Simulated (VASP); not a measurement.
Input of a VASP 6.6.1 run:

Contents of INCAR:

```
ALGO = Normal ; EDIFF = 1E-7
EDIFFG = -0.005 ; ENCUT = 600
GGA = PE ; IBRION = 2
ISIF = 3 ; ISMEAR = 0
IVDW = 12 ; LASPH = True
LCHARG = False ; LREAL = False
LWAVE = False ; NELM = 100
NSW = 100 ; PREC = Accurate
SIGMA = 0.02
```

The input KPOINTS:

```
k-points
0
Gamma
  6 6 4
```

The input POSCAR:

```
SiO2
1.0
    4.9178131203      0.0000000000      0.0000000000
   -2.4589065601      4.2589510933      0.0000000000
    0.0000000000      0.0000000000      5.4163412000
Si O
3 6
Direct
    0.4663932576      0.0000000000      0.6666666667
    0.0000000000      0.4663932576      0.3333333333
    0.5336067424      0.5336067424      0.0000000000
    0.2735476522      0.4101543963      0.2201724531
    0.5898456037     -0.1366067441      0.8868391198
    1.1366067441      0.7264523478      0.5535057865
    0.4101543963      0.2735476522      0.7798275469
   -0.1366067441      0.5898456037      0.1131608802
    0.7264523478      1.1366067441      0.4464942135
```

Potentials or basis: VASP PAW PBE potentials, release 64 (Si, O).

Command:

```sh
$ cat potpaw_PBE.64/Si/POTCAR potpaw_PBE.64/O/POTCAR > POTCAR
$ mpirun -np 1 vasp_std > vasp.out
```

(1) Estimate the relaxed cell.

(2) Estimate the band gap on the k mesh.

(3) Predict the relaxed volume.

(4) Estimate the dispersion energy per atom.

Answers

(1) a = 4.916 Å, b = 4.916 Å, c = 5.422 Å, α = 90.00°, β = 90.00°, γ = 120.00°.

(2) 5.84 eV (least direct gap 6.12 eV).

(3) 12.61 Å³/atom.

(4) -0.143 eV.

Time and hardware: the PBE+D3(BJ) cell relaxation behind this (9 atoms in its input) needed 7.2 min (wall time) on one MPI rank of Intel Xeon 8259CL. The host was shared, so the time is rough.
